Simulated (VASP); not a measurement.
# HF (Pm-3m) in VASP: single point with PBE

Aim: the single point of HF with PBE.

Program: VASP 6.6.1. These are calculated values, not measurements. Logs are shortened: lines on timing, memory, paths and dates and some standing lists are left out, and cuts for length are marked.

## 1. The cell of the first run

The structure is cubic, space group Pm-3m (No. 221). The conventional cell has a = 2.314 Å, b = 2.314 Å, c = 2.314 Å, α = 90.00°, β = 90.00°, γ = 90.00°. Within 2.7 Å of H (site symmetry m-3m) lie 8 F at 2.00 Å and 6 H at 2.31 Å. F (site symmetry m-3m) has 8 H at 2.00 Å and 6 F at 2.31 Å within 2.7 Å.

## 2. Single point, PBE

The input, INCAR:

```
SYSTEM = HF
ALGO = Normal
EDIFF = 1E-6
ENCUT = 600
GGA = PE
GGA_COMPAT = .FALSE.
ISIF = 2
ISMEAR = 0
LASPH = .TRUE.
LCHARG = .FALSE.
LREAL = .FALSE.
LWAVE = .FALSE.
NBANDS = 26
NELM = 120
PREC = Accurate
SIGMA = 0.1
```

The input, KPOINTS:

```
k-points
0
G
  10 6 6
  0 0 0
```

The input, POSCAR:

```
HF
1.0
    0.0000000000     -2.3135535531      0.0000000000
   -4.6271071062      0.0000000000      0.0000000000
    0.0000000000      0.0000000000     -4.6271071062
H F
4 4
Direct
    0.5000000000      0.7500000000      0.7500000000
    0.5000000000      0.7500000000      0.2500000000
    0.5000000000      0.2500000000      0.7500000000
    0.5000000000      0.2500000000      0.2500000000
    0.0000000000      0.0000000000      0.0000000000
    0.0000000000      0.0000000000      0.5000000000
    0.0000000000      0.5000000000      0.0000000000
    0.0000000000      0.5000000000      0.5000000000
```

Potentials or basis: VASP PAW PBE potentials, release 64 (H, F).

The run is started by

```console
$ cat potpaw_PBE.64/H/POTCAR potpaw_PBE.64/F/POTCAR > POTCAR
$ mpirun -np 1 vasp_std > vasp.out
```

OUTCAR:

```text
SYSTEM = HF
   EDIFF = 1E-6
   ENCUT = 600
   GGA = PE
   ISIF = 2
   ISMEAR = 0
   LASPH = .TRUE.
   LREAL = .FALSE.
   NELM = 120
   PREC = Accurate

 ion  position               nearest neighbor table
   1  0.500  0.750  0.750-
   2  0.500  0.750  0.250-
   3  0.500  0.250  0.750-
   4  0.500  0.250  0.250-
   5  0.000  0.000  0.000-
   6  0.000  0.000  0.500-
   7  0.000  0.500  0.000-
   8  0.000  0.500  0.500-

  LATTYP: Found a simple tetragonal cell.
 ALAT       =     4.6271071062
 C/A-ratio  =     0.5000000000

  Lattice vectors:

 A1 = (  -4.6271071062,   0.0000000000,   0.0000000000)
 A2 = (   0.0000000000,   0.0000000000,  -4.6271071062)
 A3 = (   0.0000000000,  -2.3135535531,   0.0000000000)

Analysis of symmetry for initial positions (statically):
=====================================================================
 Subroutine PRICEL returns following result:

  LATTYP: Found a simple cubic cell.
 ALAT       =     2.3135535531

  Lattice vectors:

 A1 = (   0.0000000000,  -2.3135535531,   0.0000000000)
 A2 = (  -2.3135535531,   0.0000000000,   0.0000000000)
 A3 = (   0.0000000000,   0.0000000000,  -2.3135535531)

   4 primitive cells build up your supercell.

 Routine SETGRP: Setting up the symmetry group for a
 simple tetragonal supercell.

 Subroutine GETGRP returns: Found 16 space group operations
 (whereof 16 operations were pure point group operations)
 out of a pool of 16 trial point group operations.

The static configuration has the point symmetry D_4h.

Analysis of symmetry for dynamics (positions and initial velocities):
=====================================================================
 Subroutine PRICEL returns following result:

  LATTYP: Found a simple cubic cell.
 ALAT       =     2.3135535531

  Lattice vectors:

 A1 = (   0.0000000000,  -2.3135535531,   0.0000000000)
 A2 = (  -2.3135535531,   0.0000000000,   0.0000000000)
 A3 = (   0.0000000000,   0.0000000000,  -2.3135535531)

   4 primitive cells build up your supercell.

 Routine SETGRP: Setting up the symmetry group for a
 simple tetragonal supercell.

 Subroutine GETGRP returns: Found 16 space group operations
 (whereof 16 operations were pure point group operations)
 out of a pool of 16 trial point group operations.

The dynamic configuration has the point symmetry D_4h.

 Subroutine INISYM returns: Found 16 space group operations
 (whereof 16 operations are pure point group operations),
 and found     4 'primitive' translations

----------------------------------------------------------------------------------------

                                     Primitive cell

  volume of cell :      12.3834

  direct lattice vectors                    reciprocal lattice vectors
     0.000000000 -2.313553553  0.000000000     0.000000000 -0.432235510  0.000000000
    -2.313553553  0.000000000  0.000000000    -0.432235510  0.000000000  0.000000000
     0.000000000  0.000000000 -2.313553553     0.000000000  0.000000000 -0.432235510

  length of vectors
     2.313553553  2.313553553  2.313553553     0.432235510  0.432235510  0.432235510

  position of ions in fractional coordinates (direct lattice)
     0.500000000  0.500000000  0.500000000
     0.000000000  0.000000000  0.000000000

  ion indices of the primitive-cell ions
   primitive index   ion index
                 1           1
                 2           5

----------------------------------------------------------------------------------------

 KPOINTS: k-points

Automatic generation of k-mesh.
 Grid dimensions read from file:
 generate k-points for:   10    6    6

 Generating k-lattice:

  Cartesian coordinates                     Fractional coordinates (reciprocal lattice)
     0.000000000 -0.043223551  0.000000000     0.100000000  0.000000000  0.000000000
    -0.036019626  0.000000000  0.000000000     0.000000000  0.166666667  0.000000000
     0.000000000  0.000000000 -0.036019626     0.000000000  0.000000000  0.166666667

  Length of vectors
     0.043223551  0.036019626  0.036019626

  Shift w.r.t. Gamma in fractional coordinates (k-lattice)
     0.000000000  0.000000000  0.000000000

 Subroutine IBZKPT returns following result:
 ===========================================

 Found     60 irreducible k-points:

 Following reciprocal coordinates:
            Coordinates               Weight
  0.000000  0.000000  0.000000      1.000000
  0.100000  0.000000  0.000000      2.000000
  0.200000  0.000000  0.000000      2.000000
  0.300000  0.000000  0.000000      2.000000
  0.400000  0.000000  0.000000      2.000000
  0.500000  0.000000  0.000000      1.000000
[... 16 lines left out ...]
  0.400000  0.500000  0.000000      4.000000
  0.500000  0.500000  0.000000      2.000000
 [... further k-points ...]
   k-points           NKPTS =     60   k-points in BZ     NKDIM =     60   number of bands    NBANDS=     26
   number of dos      NEDOS =    301   number of ions     NIONS =      8
   total plane-waves  NPLWV =  28800
   dimension x,y,z NGX =    18 NGY =   40 NGZ =   40
   dimension x,y,z NGXF=    36 NGYF=   80 NGZF=   80
   ions per type =               4   4
   NGX,Y,Z   is equivalent  to a cutoff of  12.93, 14.37, 14.37 a.u.
   NGXF,Y,Z  is equivalent  to a cutoff of  25.87, 28.74, 28.74 a.u.
 SYSTEM =  HF
   PREC   = accura    normal or accurate (medium, high low for compatibility)
   ISTART =      0    job   : 0-new  1-cont  2-samecut
   ICHARG =      2    charge: 1-file 2-atom 10-const
   ISPIN  =      1    spin polarized calculation?
   LNONCOLLINEAR =      F non collinear calculations
   LSORBIT =      F    spin-orbit coupling
   LASPH  =      T    aspherical Exc in radial PAW
   ENCUT  =  600.0 eV  44.10 Ry    6.64 a.u.   4.62  9.24  9.24*2*pi/ulx,y,z
   NELM   =    120;   NELMIN=  2; NELMDL= -5     # of ELM steps
   EDIFF  = 0.1E-05   stopping-criterion for ELM
   LREAL  =      F    real-space projection
   EDIFFG = 0.1E-04   stopping-criterion for IOM
   NSW    =      0    number of steps for IOM
   IBRION =     -1    ionic relax: 0-MD 1-quasi-New 2-CG
   NFREE  =      0    steps in history (QN), initial steepest desc. (CG)
   ISIF   =      2    stress and relaxation
   ISYM   =      2    0-nonsym 1-usesym 2-fastsym
   POTIM  = 0.5000    time-step for ionic-motion
   TEBEG  =    0.0;   TEEND  =   0.0 temperature during run
   PSTRESS=    0.0 pullay stress
   NELECT =      32.0000    total number of electrons
   NUPDOWN=      -1.0000    fix difference up-down
   EMIN   =  10.00;   EMAX   =-10.00  energy-range for DOS
   EFERMI =   0.00;   METHOD = LEGACY
   ISMEAR =     0;   SIGMA  =   0.10  broadening in eV -4-tet -1-fermi 0-gaus
   EFERMI_NEDOS =   21; number of points for ismear=-14 and -15
   IALGO  =     38    algorithm
   IMIX   =      4    mixing-type and parameters
     AMIX     =   0.40;   BMIX     =  1.00
     AMIX_MAG =   1.60;   BMIX_MAG =  1.00
  volume/ion in A,a.u.               =       6.19        41.78
  Fermi-wavevector in a.u.,A,eV,Ry     =   1.415224  2.674386 27.250561  2.002860
  Thomas-Fermi vector in A             =   2.536685
   LORBIT       =      0    0 simple, 1 ext, 2 COOP (PROOUT), +10 PAW based schemes
   GGA     = PE    functional components
   LHFCALC =     F    Hartree Fock is set to
   AEXX    =    0.0000 exact exchange contribution
   IVDW    =     0    specifies the selected vdW correction
   LEPSILON=     F    determine dielectric tensor
   LRPA    =     F    only Hartree local field effects (RPA)
 non-spin polarized calculation
 Gauss-broadening in eV      SIGMA  =   0.10
  energy-cutoff  :      600.00
  volume of cell :       49.53
 maximum number of plane-waves:      1690
   NGX =  9   NGY = 19   NGZ = 19

 number of electron      32.0000020 magnetization

 Free energy of the ion-electron system (eV)
  ---------------------------------------------------
  ext. energy  EPLUGINS =         0.00000000
  ---------------------------------------------------
  free energy    TOTEN  =       -18.17543344 eV

  energy without entropy =      -18.17458426  energy(sigma->0) =      -18.17500885

 E-fermi :   0.1690     XC(G=0): -10.8077

 val. band max:        0.0753566743   @ k =   0.0000   0.0000   0.0000
 cond. band min:       0.4483914707   @ k =   0.0000   0.1667   0.0000
 fundamental gap:      0.3730347964
 Fermi energy:         0.1690487445

 k-point     1 :       0.0000    0.0000    0.0000
  band No.  band energies     occupation
      1     -22.5683      2.00000
      2     -21.3098      2.00000
      3     -21.3098      2.00000
      4     -20.3941      2.00000
      5      -7.1158      2.00000
      6      -7.1158      2.00000
[... 18 lines left out ...]
     25      22.8402      0.00000
     26      22.8403      0.00000

 k-point     2 :       0.1000    0.0000    0.0000
  band No.  band energies     occupation
      1     -22.4636      2.00000
      2     -21.2305      2.00000
      3     -21.2305      2.00000
      4     -20.3270      2.00000
      5      -6.9213      2.00000
      6      -6.9213      2.00000
[... 18 lines left out ...]
     25      21.8485      0.00000
     26      23.1154      0.00000

 k-point     3 :       0.2000    0.0000    0.0000
  band No.  band energies     occupation
      1     -22.1765      2.00000
      2     -21.0158      2.00000
      3     -21.0158      2.00000
      4     -20.1460      2.00000
      5      -6.3594      2.00000
      6      -6.3594      2.00000
[... 572 lines left out ...]
 k-point    23 :       0.4000    0.5000    0.0000
  band No.  band energies     occupation
      1     -20.9978      2.00000
      2     -20.9978      2.00000
      3     -20.1190      2.00000
      4     -20.1190      2.00000
      5      -5.6519      2.00000
      6      -5.6519      2.00000
[... 18 lines left out ...]
     25      17.4603      0.00000
     26      17.4603      0.00000

 k-point    24 :       0.5000    0.5000    0.0000
  band No.  band energies     occupation
      1     -20.8774      2.00000
      2     -20.8774      2.00000
      3     -20.0301      2.00000
      4     -20.0301      2.00000
      5      -5.9616      2.00000
      6      -5.9616      2.00000
[... 18 lines left out ...]
     25      17.2805      0.00000
     26      17.2805      0.00000

 [... further k-points ...]

------------------------ aborting loop because EDIFF is reached ----------------------------------------

  FORCE on cell =-STRESS in cart. coord.  units (eV):
  Direction    XX          YY          ZZ          XY          YZ          ZX
  --------------------------------------------------------------------------------------
  -------------------------------------------------------------------------------------
  Total       -0.1737743     -0.1648457     -0.1737743      0.0000000      0.0000000      0.0000000
  in kB       -5.6207900     -5.3319933     -5.6207900      0.0000000      0.0000000      0.0000000
  external PRESSURE =      -5.5245244 kB  Pullay stress =       0.0000000 kB

 VOLUME and BASIS-vectors are now :
 -----------------------------------------------------------------------------
  energy-cutoff  :      600.00
  volume of cell :       49.53
      direct lattice vectors                 reciprocal lattice vectors
     0.000000000 -2.313553553  0.000000000     0.000000000 -0.432235510  0.000000000
    -4.627107106  0.000000000  0.000000000    -0.216117755  0.000000000  0.000000000
     0.000000000  0.000000000 -4.627107106     0.000000000  0.000000000 -0.216117755

 POSITION                                       TOTAL-FORCE (eV/Angst)
 -----------------------------------------------------------------------------------
     -3.47033     -1.15678     -3.47033        -0.000000     -0.000000      0.000000
     -3.47033     -1.15678     -1.15678        -0.000000      0.000000      0.000000
     -1.15678     -1.15678     -3.47033        -0.000000     -0.000000      0.000000
     -1.15678     -1.15678     -1.15678        -0.000000      0.000000      0.000000
      0.00000      0.00000      0.00000         0.000000      0.000000     -0.000000
      0.00000      0.00000     -2.31355         0.000000     -0.000000     -0.000000
     -2.31355      0.00000      0.00000        -0.000000      0.000000     -0.000000
     -2.31355      0.00000     -2.31355         0.000000     -0.000000     -0.000000
 -----------------------------------------------------------------------------------
    total drift:                               -0.000000      0.000000     -0.000000

  FREE ENERGIE OF THE ION-ELECTRON SYSTEM (eV)
  ---------------------------------------------------
  free  energy   TOTEN  =       -18.1754334442 eV

  energy  without entropy=      -18.1745842636  energy(sigma->0) =      -18.17500885
```

Wall time 58 s (1 thread of Intel Xeon 8481C, shared host); peak memory 0.21 GiB.

Results:

```
Free energy            : -18.1754 eV
Pressure               : -0.6 GPa
Band gap on the k mesh : zero (filled and empty bands touch)
```

Caveat: the nearest neighbours stand farther apart than a usual bond; semilocal functionals underestimate gaps, and a narrow one can read as zero.

The gap in the log of VASP goes by the Fermi energy; the results here count the filled bands.